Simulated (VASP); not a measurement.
Runs of VASP 6.6.1 on SrB2. The structure is that of space group Fd-3m (No. 227), or close to it. The cells are those of the table. The cell was generated, and may not be a known phase.

| task | cell | k mesh | gap on the mesh (eV) | pressure (GPa) |
| --- | --- | --- | --- | --- |
| relaxation of cell and atoms | relaxed from a = 4.856 Å, angles 60.0°, 6 atoms | 10 × 10 × 10 | none | 0.0 |
| single point | a = 4.856 Å, angles 60.0°, 6 atoms | 4 × 4 × 4 | none | 0.3 |
| single point | a = 4.846 Å, angles 60.0°, 6 atoms | 10 × 10 × 10 | none | (a) |
| relaxation of cell and atoms | relaxed from a = 5.090 Å, angles 60.0°, 6 atoms | 4 × 4 × 4 | none | 0.0 |
| single point | a = 5.090 Å, angles 60.0°, 6 atoms | 4 × 4 × 4 | none | -8.9 |

Alike in all rows: level PBE; potentials or basis VASP PAW PBE potentials, release 64 (Sr_sv, B); no spin polarisation; cutoff (eV) 500; smearing gaussian 0.1 eV.

Task: Estimate the missing entries.

Result: (a) 0.6.

Caveats: some runs use coarse meshes; the relaxation stopped at its first step, so nothing moved (at least some runs).

A k mesh can miss the band edges, and the runs leave out spin-orbit coupling on Sr.

A gap of «none» marks levels without a gap at the run's occupations.

Wall-clock times with 6 atoms in the input: PBE single point (3 runs), 19 to 93 s each; PBE cell relaxation (2 runs), 76 to 87 s each. They ran on one MPI rank of Intel Xeon 8259CL. Launch command: `mpirun -np 1 vasp_std > vasp.out`. This isn't a like-for-like benchmark. The hosts were shared with other jobs, which can slow a run.
